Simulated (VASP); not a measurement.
# YSb (Fm-3m) in VASP: single point with LDA

Aim: the single point of YSb with LDA.

Program: VASP 6.6.1. These are calculated values, not measurements. Logs are shortened: lines on timing, memory, paths and dates and some standing lists are left out, and cuts for length are marked.

### 1 The cell of the first run

The structure is cubic, space group Fm-3m (No. 225). Conventional cell: a = 6.190 Å, b = 6.190 Å, c = 6.190 Å, α = 90.00°, β = 90.00°, γ = 90.00°. Y (site symmetry m-3m) has 6 Sb at 3.10 Å within 4.1 Å. Sb (site symmetry m-3m) has 6 Y at 3.10 Å within 4.1 Å.

### 2 Single point, LDA

Contents of INCAR:

```
PREC = Accurate
ENCUT = 500
EDIFF = 1E-6
ISMEAR = 0
SIGMA = 0.05
LREAL = False
LASPH = True
NELM = 120
ALGO = Normal
ISIF = 2
LWAVE = False
LCHARG = False
NBANDS = 15
GGA_COMPAT = False
```

Contents of KPOINTS:

```
Automatic mesh
0
Gamma
  12 12 12
```

Contents of POSCAR:

```
YSb
1.0
    0.0000000000      3.0950000000      3.0950000000
    3.0950000000      0.0000000000      3.0950000000
    3.0950000000      3.0950000000      0.0000000000
Y Sb
1 1
Direct
    0.5000000000      0.5000000000      0.5000000000
    0.0000000000      0.0000000000      0.0000000000
```

Potentials or basis: VASP PAW LDA potentials, release 64 (Y_sv, Sb).

The run is started by

```sh
> cat potpaw_LDA.64/Y_sv/POTCAR potpaw_LDA.64/Sb/POTCAR > POTCAR
> mpirun -np 1 vasp_std > vasp.out
```

OUTCAR:

```text
PREC = Accurate
   ENCUT = 500
   EDIFF = 1E-6
   ISMEAR = 0
   LREAL = False
   LASPH = True
   NELM = 120
   ISIF = 2

 ion  position               nearest neighbor table
   1  0.500  0.500  0.500-   2 3.10   2 3.10   2 3.10   2 3.10   2 3.10   2 3.10
   2  0.000  0.000  0.000-   1 3.10   1 3.10   1 3.10   1 3.10   1 3.10   1 3.10

  LATTYP: Found a face centered cubic cell.
 ALAT       =     6.1900000000

  Lattice vectors:

 A1 = (   0.0000000000,   3.0950000000,   3.0950000000)
 A2 = (   3.0950000000,   0.0000000000,   3.0950000000)
 A3 = (   3.0950000000,   3.0950000000,   0.0000000000)

Analysis of symmetry for initial positions (statically):
=====================================================================
 Subroutine PRICEL returns:
 Original cell was already a primitive cell.

 Routine SETGRP: Setting up the symmetry group for a
 face centered cubic supercell.

 Subroutine GETGRP returns: Found 48 space group operations
 (whereof 48 operations were pure point group operations)
 out of a pool of 48 trial point group operations.

The static configuration has the point symmetry O_h .

Analysis of symmetry for dynamics (positions and initial velocities):
=====================================================================
 Subroutine PRICEL returns:
 Original cell was already a primitive cell.

 Routine SETGRP: Setting up the symmetry group for a
 face centered cubic supercell.

 Subroutine GETGRP returns: Found 48 space group operations
 (whereof 48 operations were pure point group operations)
 out of a pool of 48 trial point group operations.

The dynamic configuration has the point symmetry O_h .

 Subroutine INISYM returns: Found 48 space group operations
 (whereof 48 operations are pure point group operations),
 and found     1 'primitive' translations

----------------------------------------------------------------------------------------

                                     Primitive cell

  volume of cell :      59.2942

  direct lattice vectors                    reciprocal lattice vectors
     0.000000000  3.095000000  3.095000000    -0.161550889  0.161550889  0.161550889
     3.095000000  0.000000000  3.095000000     0.161550889 -0.161550889  0.161550889
     3.095000000  3.095000000  0.000000000     0.161550889  0.161550889 -0.161550889

  length of vectors
     4.376990976  4.376990976  4.376990976     0.279814347  0.279814347  0.279814347

  position of ions in fractional coordinates (direct lattice)
     0.500000000  0.500000000  0.500000000
     0.000000000  0.000000000  0.000000000

  ion indices of the primitive-cell ions
   primitive index   ion index
                 1           1
                 2           2

----------------------------------------------------------------------------------------

 KPOINTS: Automatic mesh

Automatic generation of k-mesh.
 Grid dimensions read from file:
 generate k-points for:   12   12   12

 Generating k-lattice:

  Cartesian coordinates                     Fractional coordinates (reciprocal lattice)
    -0.013462574  0.013462574  0.013462574     0.083333333  0.000000000  0.000000000
     0.013462574 -0.013462574  0.013462574     0.000000000  0.083333333  0.000000000
     0.013462574  0.013462574 -0.013462574     0.000000000  0.000000000  0.083333333

  Length of vectors
     0.023317862  0.023317862  0.023317862

  Shift w.r.t. Gamma in fractional coordinates (k-lattice)
     0.000000000  0.000000000  0.000000000

 Subroutine IBZKPT returns following result:
 ===========================================

 Found     72 irreducible k-points:

 Following reciprocal coordinates:
            Coordinates               Weight
  0.000000  0.000000  0.000000      1.000000
  0.083333  0.000000  0.000000      8.000000
  0.166667  0.000000  0.000000      8.000000
  0.250000  0.000000  0.000000      8.000000
  0.333333  0.000000  0.000000      8.000000
  0.416667  0.000000  0.000000      8.000000
[... 16 lines left out ...]
  0.500000  0.166667  0.000000     24.000000
 -0.416667  0.166667  0.000000     24.000000
 [... further k-points ...]
   k-points           NKPTS =     72   k-points in BZ     NKDIM =     72   number of bands    NBANDS=     15
   number of dos      NEDOS =    301   number of ions     NIONS =      2
   total plane-waves  NPLWV =  32768
   dimension x,y,z NGX =    32 NGY =   32 NGZ =   32
   dimension x,y,z NGXF=    64 NGYF=   64 NGZF=   64
   ions per type =               1   1
   NGX,Y,Z   is equivalent  to a cutoff of  12.15, 12.15, 12.15 a.u.
   NGXF,Y,Z  is equivalent  to a cutoff of  24.31, 24.31, 24.31 a.u.
 SYSTEM =  unknown system
   PREC   = accura    normal or accurate (medium, high low for compatibility)
   ISTART =      0    job   : 0-new  1-cont  2-samecut
   ICHARG =      2    charge: 1-file 2-atom 10-const
   ISPIN  =      1    spin polarized calculation?
   LNONCOLLINEAR =      F non collinear calculations
   LSORBIT =      F    spin-orbit coupling
   LASPH  =      T    aspherical Exc in radial PAW
   ENCUT  =  500.0 eV  36.75 Ry    6.06 a.u.   7.98  7.98  7.98*2*pi/ulx,y,z
   NELM   =    120;   NELMIN=  2; NELMDL= -5     # of ELM steps
   EDIFF  = 0.1E-05   stopping-criterion for ELM
   LREAL  =      F    real-space projection
   EDIFFG = 0.1E-04   stopping-criterion for IOM
   NSW    =      0    number of steps for IOM
   IBRION =     -1    ionic relax: 0-MD 1-quasi-New 2-CG
   NFREE  =      0    steps in history (QN), initial steepest desc. (CG)
   ISIF   =      2    stress and relaxation
   ISYM   =      2    0-nonsym 1-usesym 2-fastsym
   POTIM  = 0.5000    time-step for ionic-motion
   TEBEG  =    0.0;   TEEND  =   0.0 temperature during run
   PSTRESS=    0.0 pullay stress
   NELECT =      16.0000    total number of electrons
   NUPDOWN=      -1.0000    fix difference up-down
   EMIN   =  10.00;   EMAX   =-10.00  energy-range for DOS
   EFERMI =   0.00;   METHOD = LEGACY
   ISMEAR =     0;   SIGMA  =   0.05  broadening in eV -4-tet -1-fermi 0-gaus
   EFERMI_NEDOS =   21; number of points for ismear=-14 and -15
   IALGO  =     38    algorithm
   IMIX   =      4    mixing-type and parameters
     AMIX     =   0.40;   BMIX     =  1.00
     AMIX_MAG =   1.60;   BMIX_MAG =  1.00
  volume/ion in A,a.u.               =      29.65       200.07
  Fermi-wavevector in a.u.,A,eV,Ry     =   1.057899  1.999139 15.226962  1.119150
  Thomas-Fermi vector in A             =   2.193189
   LORBIT       =      0    0 simple, 1 ext, 2 COOP (PROOUT), +10 PAW based schemes
   GGA     = CA    functional components
   LHFCALC =     F    Hartree Fock is set to
   AEXX    =    0.0000 exact exchange contribution
   IVDW    =     0    specifies the selected vdW correction
   LEPSILON=     F    determine dielectric tensor
   LRPA    =     F    only Hartree local field effects (RPA)
 non-spin polarized calculation
 Gauss-broadening in eV      SIGMA  =   0.05
  energy-cutoff  :      500.00
  volume of cell :       59.29
 maximum number of plane-waves:      1540
   NGX = 15   NGY = 15   NGZ = 15

 number of electron      15.9999999 magnetization

 Free energy of the ion-electron system (eV)
  ---------------------------------------------------
  ext. energy  EPLUGINS =         0.00000000
  ---------------------------------------------------
  free energy    TOTEN  =       -14.18823903 eV

  energy without entropy =      -14.18787071  energy(sigma->0) =      -14.18805487

 E-fermi :   4.9853     XC(G=0):  -9.8740

 val. band max:        4.9702381909   @ k =   0.5000   0.4167   0.0000
 cond. band min:       5.0834717545   @ k =   0.4167   0.3333   0.0000
 fundamental gap:      0.1132335636
 Fermi energy:         4.9852643765

 k-point     1 :       0.0000    0.0000    0.0000
  band No.  band energies     occupation
      1     -37.6781      2.00000
      2     -17.7632      2.00000
      3     -17.7632      2.00000
      4     -17.7632      2.00000
      5      -4.8893      2.00000
      6       5.7151      0.00000
      7       5.7151      0.00000
      8       5.7151      0.00000
      9       6.0164      0.00000
     10       6.0164      0.00000
     11       6.0164      0.00000
     12       6.6475      0.00000
     13       6.6475      0.00000
     14       8.7953      0.00000
     15      11.5591      0.00000

 k-point     2 :       0.0833    0.0000    0.0000
  band No.  band energies     occupation
      1     -37.6777      2.00000
      2     -17.7703      2.00000
      3     -17.7635      2.00000
      4     -17.7635      2.00000
      5      -4.8165      2.00000
      6       4.8834      1.99604
      7       5.1703      0.00000
      8       5.1703      0.00000
      9       6.1680      0.00000
     10       6.1680      0.00000
     11       6.3870      0.00000
     12       7.2294      0.00000
     13       7.2294      0.00000
     14       9.2939      0.00000
     15      11.7727      0.00000

 k-point     3 :       0.1667    0.0000    0.0000
  band No.  band energies     occupation
      1     -37.6768      2.00000
      2     -17.7894      2.00000
      3     -17.7643      2.00000
      4     -17.7643      2.00000
      5      -4.6064      2.00000
      6       3.7473      2.00000
      7       4.4943      2.00000
      8       4.4943      2.00000
      9       6.4034      0.00000
     10       6.4034      0.00000
     11       6.5748      0.00000
     12       8.2202      0.00000
     13       8.2202      0.00000
     14      10.3050      0.00000
     15      12.2278      0.00000
[... 343 lines left out ...]
 k-point    23 :       0.5000    0.1667    0.0000
  band No.  band energies     occupation
      1     -37.6725      2.00000
      2     -17.8537      2.00000
      3     -17.7828      2.00000
      4     -17.7750      2.00000
      5      -3.5239      2.00000
      6       1.2368      2.00000
      7       2.9862      2.00000
      8       3.3968      2.00000
      9       6.8030      0.00000
     10       7.8995      0.00000
     11       8.0176      0.00000
     12       9.2461      0.00000
     13       9.7433      0.00000
     14      10.6992      0.00000
     15      12.3447      0.00000

 k-point    24 :      -0.4167    0.1667    0.0000
  band No.  band energies     occupation
      1     -37.6724      2.00000
      2     -17.8549      2.00000
      3     -17.7868      2.00000
      4     -17.7717      2.00000
      5      -3.4741      2.00000
      6       1.1495      2.00000
      7       2.9722      2.00000
      8       3.2797      2.00000
      9       7.3713      0.00000
     10       7.6658      0.00000
     11       7.7367      0.00000
     12       9.3416      0.00000
     13       9.9254      0.00000
     14      10.5008      0.00000
     15      12.7108      0.00000

 [... further k-points ...]
[... 5 lines left out ...]
  --------------------------------------------------------------------------------------
  -------------------------------------------------------------------------------------
  Total       -1.3965194     -1.3965194     -1.3965194      0.0000000      0.0000000     -0.0000000
  in kB      -37.7351070    -37.7351070    -37.7351070      0.0000000      0.0000000     -0.0000000
  external PRESSURE =     -37.7351070 kB  Pullay stress =       0.0000000 kB

 VOLUME and BASIS-vectors are now :
 -----------------------------------------------------------------------------
  energy-cutoff  :      500.00
  volume of cell :       59.29
      direct lattice vectors                 reciprocal lattice vectors
     0.000000000  3.095000000  3.095000000    -0.161550889  0.161550889  0.161550889
     3.095000000  0.000000000  3.095000000     0.161550889 -0.161550889  0.161550889
     3.095000000  3.095000000  0.000000000     0.161550889  0.161550889 -0.161550889

 POSITION                                       TOTAL-FORCE (eV/Angst)
 -----------------------------------------------------------------------------------
      3.09500      3.09500      3.09500         0.000000      0.000000     -0.000000
      0.00000      0.00000      0.00000        -0.000000     -0.000000      0.000000
 -----------------------------------------------------------------------------------
    total drift:                               -0.000000     -0.000000      0.000000

  FREE ENERGIE OF THE ION-ELECTRON SYSTEM (eV)
  ---------------------------------------------------
  free  energy   TOTEN  =       -14.1882390321 eV

  energy  without entropy=      -14.1878707115  energy(sigma->0) =      -14.18805487
```

It took 28 s on 1 thread of Intel Xeon 8481C, shared host; peak memory 0.22 GiB.

What came out:

```yaml
Free_energy: -14.1882 eV
Pressure: -3.8 GPa
Band_gap_on_the_k_mesh: zero (bands 8 and 9 overlap by 1.20 eV)
```

Caveat: the cell stands under tension; spin-orbit coupling is left out, which moves the levels of the heavy elements.

The gap in the log of VASP goes by the Fermi energy; the results here count the filled bands.